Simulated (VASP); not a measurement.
Here is a VASP 6.6.1 calculation.

File INCAR:

```
PREC     = Accurate       # precision mode
ENCUT    = 520            # plane-wave cutoff, eV
EDIFF    = 1E-7           # SCF threshold, eV
ISMEAR   = -1             # smearing method
SIGMA    = 0.08           # smearing width, eV
LREAL    = False          # projectors in reciprocal space
LASPH    = True           # aspherical terms in the spheres
NELM     = 150            # most SCF steps
ALGO     = Normal         # electronic algorithm
ISIF     = 2              # what is computed and relaxed
LWAVE    = False          # write WAVECAR
LCHARG   = False          # write CHGCAR
ISPIN    = 2              # spin polarisation
MAGMOM   = 0.5 0 0 0      # initial moments
LORBIT   = 11             # projections on sites
NUPDOWN  = 0.5            # fixed moment
LMAXMIX  = 4              # l up to which the mixer works
GGA      = PS             # functional
NBANDS   = 28             # bands
```

Contents of KPOINTS:

```
Automatic mesh
0
Gamma
  12 12 12
```

File POSCAR:

```
CoPdO2
1.0
    1.4316899074      0.8265865534      5.9577715763
   -1.4316899074      0.8265865534      5.9577715763
    0.0000000000     -1.6531731068      5.9577715763
Co Pd O
1 1 2
Direct
    0.5000000000      0.5000000000      0.5000000000
    0.0000000000      0.0000000000      0.0000000000
    0.8875240000      0.8875240000      0.8875240000
    0.1124760000      0.1124760000      0.1124760000
```

Potentials or basis: VASP PAW PBE potentials, release 64 (Co, Pd, O).

Run with:

```bash
$ cat potpaw_PBE.64/Co/POTCAR potpaw_PBE.64/Pd/POTCAR potpaw_PBE.64/O/POTCAR > POTCAR
$ mpirun -np 1 vasp_std > vasp.out
```

Question: Estimate the largest force.

Answer: 0.247 eV/Å.

Question: Estimate the pressure.

Answer: -9.0 GPa.

Stress tensor (GPa, compression positive):
```
-9.13  0.00  0.00
 0.00 -9.13  0.00
 0.00  0.00 -8.76
```

Caveat: the cell stands under tension; the PAW data sets were made with another functional, which shifts forces and pressure a little; the total moment is fixed, so each spin has its own Fermi level and the state may be an excited one; a cell with one magnetic atom can't hold antiferromagnetic order, which such compounds often take.

The PBEsol single point behind this (4 atoms in its input) took 67 min (wall time) on one MPI rank of Intel Xeon 8259CL. The host was shared with other jobs.
